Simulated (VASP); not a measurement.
Here is a VASP 6.6.1 calculation.

File POSCAR:

```
B64SbN63
1.0
    9.9533750459      0.0000000000      0.0000000000
   -4.9766875230      8.6198756432      0.0000000000
    0.0000000000      0.0000000000     12.9909657524
B N Sb
64 63 1
Direct
    0.0832732768      0.1670433486      0.1190660519
    0.1655923814      0.0844844333      0.3671648309
    0.0831347980      0.1642824631      0.6509549645
    0.1671761973      0.0834889696      0.8833852879
    0.0831631428      0.4169751200      0.1159358911
    0.1655747368      0.3338151312      0.3477337295
[... 120 lines left out ...]
    0.9187317410      0.8334122326      0.6463496425
    0.4181735058      0.5834128186      0.5234960249
```

Contents of INCAR.step1:

```
PREC = Accurate
ENCUT = 580
ISMEAR = -1
SIGMA = 0.01
LREAL = Auto
LASPH = True
NELM = 120
NBANDS = 326
GGA = PE
ALGO = Normal
EDIFF = 1E-5
LWAVE = True
LCHARG = False
GGA_COMPAT = False
ISYM = -1
KPAR = 1
```

Contents of INCAR.step2:

```
PREC = Accurate
ENCUT = 580
EDIFF = 1E-6
ISMEAR = -1
SIGMA = 0.01
LREAL = Auto
LASPH = True
NELM = 120
ALGO = Normal
ISIF = 2
LWAVE = False
LCHARG = False
METAGGA = R2SCAN
LMIXTAU = True
NBANDS = 326
ISTART = 1
GGA_COMPAT = False
ISYM = -1
KPAR = 1
```

File KPOINTS:

```
explicit points
1
Reciprocal
  0.25000000   0.25000000   0.25000000 1
```

Potentials or basis: VASP PAW PBE potentials, release 64 (B, N, Sb).

The run is started by

```bash
$ cat potpaw_PBE.64/B/POTCAR potpaw_PBE.64/N/POTCAR potpaw_PBE.64/Sb/POTCAR > POTCAR
$ cp INCAR.step1 INCAR
$ mpirun -np 4 vasp_std > vasp.out
$ cp INCAR.step2 INCAR
$ mpirun -np 4 vasp_std > vasp.out
```

Task: Predict the largest force.

Result: 0.243 eV/Å.

Task: Predict the pressure.

Result: 6.8 GPa.

Task: Predict the band gap on the k mesh.

Result: 3.42 eV.

Stress tensor (GPa, compression positive):
```
 7.83 -0.31  0.03
-0.31  7.46 -0.01
 0.03 -0.01  5.12
```

Caveat: the PAW data sets were made with another functional, which shifts forces and pressure a little; spin-orbit coupling is left out, which moves the levels of the heavy elements.

The r2SCAN single point behind this (128 atoms in its input) needed 32 min on 4 MPI ranks of AMD EPYC 7571. The host was shared with other jobs, which can slow a run.
